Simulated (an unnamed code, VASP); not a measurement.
**Two plane-wave programs on Al5GaN6**

```xyz
12
Lattice="2.0533 -6.1623 0.0000 2.0533 6.1623 0.0000 0.0000 0.0000 4.1054" Properties=species:S:1:pos:R:3 pbc="T T T"
Al    2.0533    2.0662    0.0000
Al    2.0533   -4.1082    2.0527
Al    2.0533   -2.0662    0.0000
Al    2.0533    4.1082    2.0527
Al    0.0000    0.0000    0.0000
Ga    2.0533    0.0000    2.0527
N     2.0533   -2.0988    2.0527
N     2.0533    4.1173    0.0000
N     0.0000    0.0000    2.0527
N     2.0533    0.0000    0.0000
N     2.0533    2.0988    2.0527
N     2.0533   -4.1173    0.0000
```

Alike in both runs: functional PBE; k mesh 6 × 6 × 6; occupations gaussian, width 0.02 eV; no spin polarisation.

The unnamed code relaxed the structure, and its values are those at the end. VASP's run is a single point on that final structure, the one shown.

|  | VASP | unnamed code |
| --- | --- | --- |
| version | VASP 6.6.1 | unnamed code |
| potentials or method | VASP PAW PBE potentials, release 64 (Al, Ga_d, N) | scalar-relativistic, plane waves, PAW |
| plane-wave cutoff (eV) | 520 | 420 |
| valence electrons in the cell | 58 | 58 |

|  | VASP | unnamed code | unnamed code less VASP |
| --- | --- | --- | --- |
| gap on the k mesh at the Fermi level (eV) | 2.77 | 2.78 | +0.016 |
| least direct gap on the mesh (eV) | 3.03 | 3.04 | +0.009 |
| pressure (GPa) | 0.0 | 0.0 | +0.03 |
| rms of the force components (eV/Å) | 0.006 | 0.000 | -0.0062 |

With one functional, cell and mesh, what is left measures potentials, basis and numerics.

How long it took:

|  | unnamed code | VASP |
| --- | --- | --- |
| wall time | 66 s | not given |
| run on | 1 thread | 1 core |
| processor | Arm Neoverse V1 | AMD EPYC 9R45 (Zen 5) |
| launch command | `dft run input.yaml --threads 1 --pin off --max-ram 2560MiB --backend cpu --events-out ev --progress --plain --runs-dir out` | `mpirun -np 1 vasp_std > vasp.out` |

Each run was timed once on a host shared with other jobs, which can slow it. The unnamed code's time covers its whole relaxation, of 4 steps. The unnamed code was a development build. These times show the scale of the cost.
